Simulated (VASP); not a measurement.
Set up this calculation in VASP 6.6.1, as the native input.

```yaml
Task: single point
Functional: PBE
Potentials_or_basis: VASP PAW PBE potentials, release 64 (B, N)
Cutoff: 600 eV
k_mesh: 12 × 12 × 12
Occupations: gaussian, width 0.02 eV
Spin: no spin polarisation
Dipole_correction: no
Further_INCAR_settings: ALGO = Normal; EDIFF = 1e-06; NBANDS = 11
```

The structure of BN lies in POSCAR:

```
BN
1.0
    0.0000000000      1.8123266331      1.8123266331
    1.8123266331      0.0000000000      1.8123266331
    1.8123266331      1.8123266331      0.0000000000
B N
1 1
Direct
    0.0000000000      0.0000000000      0.0000000000
    0.2500000000      0.2500000000      0.2500000000
```

The input as run:

INCAR

```
ALGO = Normal
EDIFF = 1E-6
ENCUT = 600
GGA = PE
GGA_COMPAT = F
ISIF = 2
ISMEAR = 0
LASPH = T
LCHARG = T
LELF = T
LREAL = F
LVHAR = T
LWAVE = F
NBANDS = 11
NELM = 120
PREC = Accurate
SIGMA = 0.02
```

KPOINTS

```
k-points
0
Gamma
  12 12 12
```

Potentials or basis: VASP PAW PBE potentials, release 64 (B, N).

The run is started by

```bash
$ cat potpaw_PBE.64/B/POTCAR potpaw_PBE.64/N/POTCAR > POTCAR
$ mpirun -np 1 vasp_std > vasp.out
```

It gave:

The pressure is 0.0 GPa and the band gap on the k mesh is 4.45 eV (least direct gap 8.78 eV).

It took 9.5 s on 1 thread of Intel(R) Xeon(R) Processor (Emerald Rapids) (shared host), peak memory 0.12 GiB.
